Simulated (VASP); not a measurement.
Wanted: the native input for a VASP 6.6.1 run.

```
Task                   : single point
Functional             : PBE
Potentials or basis    : VASP PAW PBE potentials, release 64 (Mg, Ge_d, Sb)
Cutoff                 : 600 eV
k mesh                 : 6 × 6 × 6
Occupations            : fermi-dirac, width 0.02 eV
Spin                   : no spin polarisation
Dipole correction      : no
Further INCAR settings : ALGO = Normal; EDIFF = 1e-06; NBANDS = 21
```

The structure of MgGeSb2 lies in POSCAR:

```
MgGeSb2
1.0
    2.2368272229      1.2914327993      7.3713003819
   -2.2368272229      1.2914327993      7.3713003819
    0.0000000000     -2.5828655985      7.3713003819
Mg Ge Sb
1 1 2
Direct
    1.0058516101      0.0058516101      0.0058516101
    0.4932466678      0.4932466678      0.4932466678
    0.3763498917      0.3763498917      0.3763498917
    0.8745518305      0.8745518305      0.8745518305
```

One way to write it, as run:

INCAR

```
SYSTEM = MgGeSb2
PREC = Accurate ; ENCUT = 600
EDIFF = 1E-6 ; ISMEAR = -1
SIGMA = 0.02 ; LREAL = .FALSE.
LASPH = .TRUE. ; NELM = 120
ALGO = Normal ; ISIF = 2
LWAVE = .FALSE. ; LCHARG = .FALSE.
GGA = PE ; NBANDS = 21
GGA_COMPAT = .FALSE.
```

KPOINTS

```
regular mesh
0
G
  6 6 6
  0 0 0
```

Potentials or basis: VASP PAW PBE potentials, release 64 (Mg, Ge_d, Sb).

Run with:

```bash
$ cat potpaw_PBE.64/Mg/POTCAR potpaw_PBE.64/Ge_d/POTCAR potpaw_PBE.64/Sb/POTCAR > POTCAR
$ mpirun -np 1 vasp_std > vasp.out
```

It gave:

```yaml
Pressure: 1.3 GPa
Largest_force: 0.198 eV/Å
Band_gap_on_the_k_mesh: zero (bands 13 and 14 overlap by 0.57 eV)
```

Caveat: spin-orbit coupling is left out, which moves the levels of the heavy elements.

It took 8.2 min on 1 thread of Intel Xeon 8259CL, with other jobs on the host, peak memory 0.61 GiB.
